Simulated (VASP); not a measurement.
Set up this calculation in VASP 6.6.1, as the native input.

```
Task                   : single point
Functional             : r2SCAN
Potentials or basis    : VASP PAW PBE potentials, release 64 (In_d, P)
Cutoff                 : 520 eV
k mesh                 : 8 × 8 × 8
Occupations            : fermi-dirac, width 0.02 eV
Spin                   : non-collinear spin, zero start, spin-orbit coupling
Starting moments       : [[0.0, 0.0, 0.0], [0.0, 0.0, 0.0]] μB
Dipole correction      : no
Further INCAR settings : ALGO = Normal; EDIFF = 1e-06; NBANDS = 30
```

The system is InP.

```
In P
1.0
     0.00000    2.86517    3.04701
     2.86517    0.00000    3.04701
     2.86517    2.86517    0.00000
In P
1 1
Direct
  0.00000 0.00000 0.00000
  0.25000 0.25000 0.25000
```

This cell differs from its parent crystal: epitaxial xy strain -3.0%.

The input as run:

POSCAR

```
InP
1.0
    0.0000000000      2.8651740058      3.0470081180
    2.8651740058      0.0000000000      3.0470081180
    2.8651740058      2.8651740058      0.0000000000
In P
1 1
Direct
    0.0000000000      0.0000000000      0.0000000000
    0.2500000000      0.2500000000      0.2500000000
```

INCAR.step1

```
SYSTEM = InP
PREC = Accurate
ENCUT = 520
ISMEAR = -1
SIGMA = 0.02
LREAL = .False.
LASPH = .True.
NELM = 150
MAGMOM = 0 0 0 0 0 0
LSORBIT = .True.
GGA_COMPAT = .False.
NBANDS = 30
GGA = PE
ALGO = Normal
EDIFF = 1E-4
LWAVE = .True.
LCHARG = .False.
```

INCAR.step2

```
SYSTEM = InP
PREC = Accurate
ENCUT = 520
EDIFF = 1E-6
ISMEAR = -1
SIGMA = 0.02
LREAL = .False.
LASPH = .True.
NELM = 150
ALGO = Normal
ISIF = 2
LWAVE = .False.
LCHARG = .True.
MAGMOM = 0 0 0 0 0 0
LORBIT = 11
LSORBIT = .True.
GGA_COMPAT = .False.
LORBMOM = .True.
METAGGA = R2SCAN
LMIXTAU = .True.
LVHAR = .True.
NBANDS = 30
ISTART = 1
```

KPOINTS

```
Automatic mesh
0
Gamma
  8 8 8
  0 0 0
```

Potentials or basis: VASP PAW PBE potentials, release 64 (In_d, P).

Run with:

```bash
$ cat potpaw_PBE.64/In_d/POTCAR potpaw_PBE.64/P/POTCAR > POTCAR
$ cp INCAR.step1 INCAR
$ mpirun -np 1 vasp_ncl > vasp.out
$ cp INCAR.step2 INCAR
$ mpirun -np 1 vasp_ncl > vasp.out
```

Results of the run:

```json
{
  "Pressure": "1.9 GPa",
  "Net moment": "0.00 μB per cell",
  "Valence electrons inside the program's atomic spheres": "In 11.53; P 2.54"
}
```

Caveat: the cell differs from its parent crystal (epitaxial xy strain -3.0%); the PAW data sets were made with another functional, which shifts forces and pressure a little.

Wall time 18 min on 1 thread of Intel(R) Xeon(R) Platinum 8488C (Sapphire Rapids), on a shared host, peak memory 0.48 GiB.
